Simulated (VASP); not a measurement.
The system is ZnSnP2.

```xyz
8
Lattice="-2.8252 2.8252 5.6636 2.8252 -2.8252 5.6636 2.8252 2.8252 -5.6636" Properties=species:S:1:pos:R:3 pbc="T T T"
Zn    0.0000    2.8252    2.8318
Zn    0.0000    0.0000    0.0000
Sn    2.8252    0.0000    2.8318
Sn    0.0000    0.0000    5.6636
P     1.2898    1.4126    1.4159
P    -1.4126    1.5354    4.2477
P     4.2378    1.2898   -1.4159
P     1.5354    1.4126    7.0795
```

Base run:

* Program: VASP 6.6.1
* Functional: PBE
* Potentials or basis: VASP PAW PBE potentials, release 64 (Zn, Sn_d, P)
* Cutoff: 500 eV
* k mesh: 6 × 6 × 6
* Occupations: gaussian, width 0.01 eV
* Spin: no spin polarisation

Its results: band gap on the k mesh 0.84 eV; pressure 2.0 GPa; largest force 0.063 eV/Å.

**Question.** The run is repeated on the same cell with these changes: functional from PBE to r2SCAN; cutoff from 500 eV to 550 eV. What comes out?

**Answer.** Band gap on the k mesh 1.25 eV; pressure -0.1 GPa; largest force 0.018 eV/Å.

Caveats: spin-orbit coupling is left out, which moves the levels of the heavy elements; the PAW data sets were made with another functional, which shifts forces and pressure a little (at least some runs).

A k mesh can miss the band edges.

Wall times with 8 atoms in the input: PBE single point, 7.9 min; r2SCAN single point, 60 min. They ran on one MPI rank of virtual AMD Turin. Launch command: `mpirun -np 1 vasp_std > vasp.out`. This isn't a like-for-like benchmark. The hosts were shared, so the times are rough.
